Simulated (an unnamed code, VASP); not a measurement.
# Two plane-wave programs on TlIn

```
In Tl
1.0
     0.00000    3.14001    3.14001
     3.14001    0.00000    3.14001
     3.14001    3.14001    0.00000
In Tl
1 1
Direct
  0.00000 0.00000 0.00000
  0.50000 0.50000 0.50000
```

Alike in both runs: task single point; functional r2SCAN; k mesh 5 × 5 × 5; collinear spin.

|  | VASP | unnamed code |
| --- | --- | --- |
| version | VASP 6.6.1 | unnamed code |
| potentials or method | VASP PAW PBE potentials, release 64 (In_d, Tl_d) | PAW plane waves |
| plane-wave cutoff (eV) | 550 | 500 |
| occupations | fermi-dirac, width 0.1 eV | fermi-dirac |
| valence electrons in the cell | 26 | 26 |

|  | VASP | unnamed code | unnamed code less VASP |
| --- | --- | --- | --- |
| gap on the k mesh at the Fermi level (eV) | none | none | - |
| pressure (GPa) | -1.4 | -1.3 | +0.03 |
| net moment per atom (μB) | 0.00 | 0.00 | 0.000 |

VASP's potentials were made for PBE, not for r2SCAN. A gap of «none» marks a metal or a gap that the smearing closes. The unnamed code's warnings: filled band counts differ across k points, seeded moment not kept, stability check not made.

Spin-orbit coupling is off throughout.

How long it took:

|  | VASP | unnamed code |
| --- | --- | --- |
| wall time | not given | 14 s |
| run on | 1 core | 1 thread |
| processor | Intel Xeon 8481C | Arm Neoverse V2 |
| launch command | `mpirun -np 1 vasp_std > vasp.out` | `dft run input.yaml --threads 1 --pin off --max-ram 2560MiB --backend cpu --events-out ev --progress --plain --runs-dir out` |

Each time is that of a single run on a host shared with other jobs, which can slow it. A run may also have computed things that aren't shown. The unnamed code was a development build. These times show the scale of the cost.
